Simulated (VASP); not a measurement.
# Be: relaxation of shape and atoms at fixed volume with PBEsol

Crystal: Be.

```
CELL_PARAMETERS angstrom
2.15988 0.00000 0.00000
-1.07994 1.87051 0.00000
0.00000 0.00000 3.41485
ATOMIC_POSITIONS crystal
Be 0.33333 0.66667 0.25000
Be 0.66667 0.33333 0.75000
```

```json
{
  "Program": "VASP 6.6.1",
  "Task": "relaxation of shape and atoms at fixed volume",
  "Functional": "PBEsol",
  "Potentials or basis": "VASP PAW PBE potentials, release 64 (Be)",
  "Cutoff": "600 eV",
  "k mesh": "24 × 24 × 12",
  "Occupations": "gaussian, width 0.1 eV",
  "Spin": "no spin polarisation",
  "Dipole correction": "no",
  "Further INCAR settings": "ALGO = Normal; EDIFF = 1e-07; IBRION = 2; EDIFFG = -0.01; NSW = 50; ISIF = 4"
}
```

- Energy gained by relaxing: 0.0 meV/atom
- Ionic steps: 2
- Pressure after relaxing: 20.0 GPa
- Band gap on the k mesh: zero (bands 2 and 3 overlap by 2.22 eV)

Final structure:
```
Be
1.0
     2.15874    0.00000    0.00000
    -1.07937    1.86953    0.00000
     0.00000    0.00000    3.41845
Be
2
Direct
  0.33333 0.66667 0.25000
  0.66667 0.33333 0.75000
```

Levels at points of the mesh, in eV from the Fermi level:
```
           k point  band 1  band 2  band 3  band 4  band 5  band 6
(0.00, 0.00, 0.00)  -12.06   -4.99    1.57   17.95   17.95   21.05
(0.50, 0.00, 0.00)   -5.50   -3.20    3.99    7.00    7.69   10.54
(0.00, 0.00, 0.50)   -9.81   -9.81   11.75   11.75   19.78   19.78
(0.50, 0.00, 0.50)   -4.02   -4.02    2.10    2.10   13.40   13.40
```

It took 68 s on 1 thread of Oxide Virtual Turin-like Processor, on a shared host, peak memory 0.12 GiB.

Caveat: the PAW data sets were made with another functional, which shifts forces and pressure a little.
